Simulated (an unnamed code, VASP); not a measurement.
## One calculation of Al2Zn, two programs

File INCAR:

```
SYSTEM = Al2Zn
ALGO = Fast
EDIFF = 1E-6
ENCUT = 520
GGA = CA
ISIF = 2
ISMEAR = 0
LASPH = .True.
LCHARG = .False.
LREAL = .False.
LWAVE = .False.
NBANDS = 16
NELM = 80
PREC = Accurate
SIGMA = 0.15
```

Contents of KPOINTS:

```
k-points
0
Gamma
  18 18 8
  0 0 0
```

POSCAR

```
Al2Zn
1.0
    2.5354698831      0.0000000000      0.0000000000
   -1.2677349415      2.1957813293      0.0000000000
    0.0000000000      0.0000000000      6.8434867614
Al Zn
2 1
Direct
    0.3333333333      0.6666666667      0.3282219152
    0.6666666667      0.3333333333      0.6717780848
    0.0000000000      0.0000000000      0.0000000000
```

Input for the unnamed code:

```yaml
crystal:
  lattice:
    - [2.5354698831, 0.0, 0.0]
    - [-1.2677349415, 2.1957813293, 0.0]
    - [0.0, 0.0, 6.8434867614]
  atoms:
    - { symbol: Al, position: [0.3333333333, 0.6666666667, 0.3282219152] }
    - { symbol: Al, position: [0.6666666667, 0.3333333333, 0.6717780848] }
    - { symbol: Zn, position: [0.0, 0.0, 0.0] }
basis:
  ecutwfc: 520.0
kpoints:
  mp_grid: { grid: [18, 18, 8] }
hamiltonian:
  xc: lda
  pseudopotentials: { kind: paw }
scf:
  occupations: { method: gaussian, width: 0.15 }
output:
  forces: true
  stress: true
  eigenvalues: true
```

Alike in both runs: task single point; functional LDA; k mesh 18 × 18 × 8; occupations gaussian, width 0.15 eV; no spin polarisation.

|  | VASP | unnamed code |
| --- | --- | --- |
| version | VASP 6.6.1 | unnamed code |
| potentials or method | VASP PAW LDA potentials, release 64 (Al, Zn) | scalar-relativistic, plane waves, PAW |
| plane-wave cutoff (eV) | 520 | 520 |
| valence electrons in the cell | 18 | 18 |

```csv
,VASP,unnamed code,unnamed code less VASP
gap on the k mesh at the Fermi level (eV),none,none,-
pressure (GPa),25.6,25.1,-0.50
"traceless stress, the component that is largest in VASP (GPa)",-11.84,-11.71,+0.128
rms of the force components (eV/Å),0.058,0.052,-0.0054
```

LDA's correlation is that of Perdew and Zunger in VASP and of Perdew and Wang (1992) in the unnamed code. Atom by atom the forces differ by 0.005 eV/Å (rms over components). A gap of «none» marks a metal or a gap that the smearing closes.

Cost of the runs:

|  | unnamed code | VASP |
| --- | --- | --- |
| wall time | 20 s | not given |
| run on | 1 thread | 1 core |
| processor | Arm Neoverse N1 | AMD EPYC 9R45 (Zen 5) |
| launch command | `dft run input.yaml --threads 1 --pin off --max-ram 2048MiB --backend cpu --events-out ev --progress --plain --runs-dir out` | `mpirun -np 1 vasp_std > vasp.out` |

Each time is that of a single run on a shared host, so it is rough. A run may also have computed things that aren't shown. The unnamed code was a development build.
